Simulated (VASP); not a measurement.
Crystal: YSiO3.

```
Y O Si
1.0
     6.42079    0.00000    0.00000
     0.00000    5.15450    0.00000
    -1.26758    0.00000    4.01341
Y O Si
2 6 2
Direct
  0.77550 0.25000 0.62090
  0.22450 0.75000 0.37910
  0.37600 0.25000 0.31100
  0.62400 0.75000 0.68900
  0.17900 0.01800 0.84500
  0.82100 0.51800 0.15500
  0.82100 0.98200 0.15500
  0.17900 0.48200 0.84500
  0.21500 0.25000 0.99900
  0.78500 0.75000 0.00100
```

Base run:

```yaml
Program: VASP 6.6.1
Functional: PBE
Potentials_or_basis: VASP PAW PBE potentials, release 64 (Y_sv, O, Si)
Cutoff: 600 eV
k_mesh: 3 × 4 × 5
Occupations: fermi-dirac, width 0.0706 eV
Spin: no spin polarisation
```

Its results: band gap on the k mesh zero (bands 33 and 34 overlap by 0.91 eV); pressure 56.7 GPa; largest force 20.619 eV/Å.

Task: The run is repeated on the same cell with these changes: functional from PBE to RPBE. What comes out?

Result: Band gap on the k mesh zero (bands 33 and 34 overlap by 0.93 eV); pressure 60.3 GPa; largest force 20.870 eV/Å.

RPBE binds less tightly than PBE, so the same cell stands under more pressure.

Caveats: the cell stands under pressure; forces of over 1 eV/Å act on the atoms, so gaps and moduli don't describe the material at rest (at least some runs); the PAW data sets were made with another functional, which shifts forces and pressure a little (at least some runs).

Wall times with 10 atoms in the input: RPBE single point, 12 min; PBE single point, 13 min. They ran on one MPI rank of Intel Xeon 8259CL. Launch command: `mpirun -np 1 vasp_std > vasp.out`. The times give a sense of scale, and aren't a controlled comparison. The hosts were shared with other jobs.
